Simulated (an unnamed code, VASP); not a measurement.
## Two plane-wave programs on TlZn2

The input INCAR:

```
SYSTEM = TlZn2
PREC = Accurate ; ENCUT = 500
EDIFF = 1E-6 ; ISMEAR = 0
SIGMA = 0.1 ; LREAL = .FALSE.
LASPH = .TRUE. ; NELM = 120
ALGO = Normal ; ISIF = 2
LWAVE = .FALSE. ; LCHARG = .FALSE.
GGA = PE ; NBANDS = 26
GGA_COMPAT = .FALSE.
```

The input KPOINTS:

```
Automatic mesh
0
G
  6 6 2
  0 0 0
```

Contents of POSCAR:

```
TlZn2
1.0
    2.9991467800      0.0000000000      0.0000000000
   -1.4995733900      2.5973373000      0.0000000000
    0.0000000000      0.0000000000      7.6184052200
Zn Tl
2 1
Direct
    0.3333333300      0.6666666700      0.8625969100
    0.6666666700      0.3333333300      0.1374030900
    0.0000000000      0.0000000000      0.5000000000
```

Input for the unnamed code:

```yaml
crystal:
  lattice:
    - [2.99914678, 0.0, 0.0]
    - [-1.49957339, 2.5973373, 0.0]
    - [0.0, 0.0, 7.61840522]
  atoms:
    - { symbol: Zn, position: [0.33333333, 0.66666667, 0.86259691] }
    - { symbol: Zn, position: [0.66666667, 0.33333333, 0.13740309] }
    - { symbol: Tl, position: [0.0, 0.0, 0.5] }
basis:
  ecutwfc: 420
kpoints:
  mp_grid: { grid: [6, 6, 2] }
hamiltonian:
  xc: pbe
scf:
  occupations: { method: gaussian, width: 0.1 }
  lower_state_search: "off"
output:
  forces: true
  stress: true
  eigenvalues: true
```

Alike in both runs: task single point; functional PBE; k mesh 6 × 6 × 2; occupations gaussian, width 0.1 eV; no spin polarisation.

```csv
,VASP,unnamed code
version,VASP 6.6.1,unnamed code
potentials or method,"VASP PAW PBE potentials, release 64 (Zn, Tl_d)","scalar-relativistic, plane waves, PAW"
plane-wave cutoff (eV),500,420
valence electrons in the cell,37,37
```

VASP gave:

| Quantity | Value |
| --- | --- |
| gap on the k mesh at the Fermi level (eV) | none |
| pressure (GPa) | 5.2 |
| traceless stress, the component that is largest in VASP (GPa) | -4.72 |
| rms of the force components (eV/Å) | 0.165 |

Problem. Which values does the unnamed code return?

Solution. gap on the k mesh at the Fermi level (eV): none; pressure (GPa): 5.1; traceless stress, the component that is largest in VASP (GPa): -4.75; rms of the force components (eV/Å): 0.160.

Atom by atom the forces differ by 0.005 eV/Å (rms over components). A gap of «none» marks a metal or a gap that the smearing closes. The functional is the same, so the differences come from potentials, cutoffs and numerics.

The k mesh is coarse, so the values compare programs but aren't converged. Spin-orbit coupling is off throughout.

How long it took:

|  | unnamed code | VASP |
| --- | --- | --- |
| wall time | 4.6 s | not given |
| run on | 1 thread | 1 core |
| processor | Intel Xeon at 2.5 GHz (Skylake/Cascade Lake) | Intel Xeon 8259CL |
| launch command | `dft run input.yaml --threads 1 --pin off --max-ram 2560MiB --backend cpu --events-out ev --progress --plain --runs-dir out` | `mpirun -np 1 vasp_std > vasp.out` |

Each time is that of a single run on a host shared with other jobs, which can slow it. A time includes anything else that the run computed. The unnamed code was a development build. These times show the scale of the cost.
